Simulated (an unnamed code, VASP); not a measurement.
Cr: VASP beside the unnamed code

File POSCAR:

```
Cr
1.0
   -1.4149597590      1.4149597590      1.4149597590
    1.4149597590     -1.4149597590      1.4149597590
    1.4149597590      1.4149597590     -1.4149597590
Cr
1
Direct
    0.0000000000      0.0000000000      0.0000000000
```

Contents of INCAR.step1:

```
SYSTEM = Cr
PREC     = Accurate       ! precision mode
ENCUT    = 550            ! plane-wave cutoff, eV
ISMEAR   = -1             ! smearing method
SIGMA    = 0.1            ! smearing width, eV
LREAL    = .FALSE.        ! projectors in reciprocal space
LASPH    = .TRUE.         ! aspherical terms in the spheres
NELM     = 120            ! most SCF steps
NBANDS   = 12             ! bands
GGA      = PE             ! functional
ALGO     = Normal         ! electronic algorithm
EDIFF    = 1E-5           ! SCF threshold, eV
LWAVE    = .TRUE.         ! write WAVECAR
LCHARG   = .FALSE.        ! write CHGCAR
GGA_COMPAT= .FALSE.
```

Contents of INCAR.step2:

```
SYSTEM = Cr
PREC     = Accurate       ! precision mode
ENCUT    = 550            ! plane-wave cutoff, eV
EDIFF    = 1E-6           ! SCF threshold, eV
ISMEAR   = -1             ! smearing method
SIGMA    = 0.1            ! smearing width, eV
LREAL    = .FALSE.        ! projectors in reciprocal space
LASPH    = .TRUE.         ! aspherical terms in the spheres
NELM     = 120            ! most SCF steps
ALGO     = Normal         ! electronic algorithm
ISIF     = 2              ! what is computed and relaxed
LWAVE    = .FALSE.        ! write WAVECAR
LCHARG   = .FALSE.        ! write CHGCAR
METAGGA  = R2SCAN         ! meta-GGA
LMIXTAU  = .TRUE.       
NBANDS   = 12             ! bands
ISTART   = 1            
GGA_COMPAT= .FALSE.
```

Contents of KPOINTS:

```
Automatic mesh
0
G
  12 12 12
  0 0 0
```

Input for the unnamed code:

```yaml
crystal:
  lattice:
    - [-1.414959759, 1.414959759, 1.414959759]
    - [1.414959759, -1.414959759, 1.414959759]
    - [1.414959759, 1.414959759, -1.414959759]
  atoms:
    - { symbol: Cr, position: [0.0, 0.0, 0.0] }
hamiltonian:
  xc: r2scan
  pseudopotentials:
    kind: paw
    paw:
      Cr: "pseudopotentials/Cr.paw"
basis:
  ecutwfc: 500
  fft_grid_basis: typed
kpoints:
  mp_grid: { grid: [12, 12, 12], shift: [0, 0, 0] }
magnetization:
  spin_polarized: false
scf:
  occupations: { method: fermi_dirac, width: 0.1 }
  lower_state_search: "off"
output:
  stress: true
  write_density: true
  write_potential: true
  elf: true
  volumetric_format: npy
```

Alike in both runs: task single point; functional r2SCAN; k mesh 12 × 12 × 12; occupations fermi-dirac, width 0.1 eV; no spin polarisation.

|  | VASP | unnamed code |
| --- | --- | --- |
| version | VASP 6.6.1 | unnamed code |
| potentials or method | VASP PAW PBE potentials, release 64 (Cr_pv) | plane waves (500 eV) with PAW, scalar-relativistic |
| plane-wave cutoff (eV) | 550 | 500 |
| valence electrons in the cell | 12 | 14 |

|  | VASP | unnamed code | unnamed code less VASP |
| --- | --- | --- | --- |
| pressure (GPa) | 0.2 | -0.4 | -0.64 |

VASP's potentials were made for PBE, not for r2SCAN. VASP's potentials hold 12 valence electrons a cell and the unnamed code's 14, so a difference there can come from the potentials and not from the codes.

Time and hardware:

- unnamed code: 1.2 s of wall time on 2 threads of an Arm Neoverse V1, started by `dft run input.yaml --threads 2 --pin off --max-ram 5120MiB --backend cpu --events-out ev --progress --plain --runs-dir out`.

Each run was timed once on a shared host, so it is rough. A run may also have computed things that aren't shown. The unnamed code was a development build. These times show the scale of the cost.
